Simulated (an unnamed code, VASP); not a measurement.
**Two plane-wave programs on GePd2**

```
CELL_PARAMETERS angstrom
0.00000 3.11607 3.11607
3.11607 0.00000 3.11607
3.11607 3.11607 0.00000
ATOMIC_POSITIONS crystal
Ge 0.50000 0.50000 0.50000
Pd 0.25000 0.25000 0.25000
Pd 0.75000 0.75000 0.75000
```

Alike in both runs: task relaxation of cell and atoms; functional PBE; k mesh 6 × 6 × 6; occupations gaussian, width 0.1 eV; no spin polarisation.

|  | VASP | unnamed code |
| --- | --- | --- |
| version | VASP 6.6.1 | unnamed code |
| potentials or method | VASP PAW PBE potentials, release 64 (Ge_d, Pd) | scalar-relativistic, plane waves, PAW |
| plane-wave cutoff (eV) | 500 | 420 |
| valence electrons in the cell | 34 | 50 |

```tsv
	VASP	unnamed code	unnamed code less VASP
gap on the k mesh at the Fermi level, each at its own relaxed structure (eV)	none	none	-
relaxed volume (Å³/atom)	16.98	16.92	-0.061
relaxed length of the cell vector where the two differ most in proportion (Å)	4.161	4.156	-0.0050
```

A gap of «none» marks a metal or a gap that the smearing closes. VASP's potentials hold 34 valence electrons a cell and the unnamed code's 50, so a difference there can come from the potentials and not from the codes.

Noted on VASP's run: the volume moved by over 15 %.

How long it took:

- unnamed code: 9.8 s of wall time on 1 thread of an Arm Neoverse V2, started by `dft run input.yaml --threads 1 --pin off --max-ram 2560MiB --backend cpu --events-out ev --progress --plain --runs-dir out`.

Each time is that of a single run on a shared host, so it is rough. The unnamed code's time covers its whole relaxation, of 5 steps. The unnamed code was a development build.
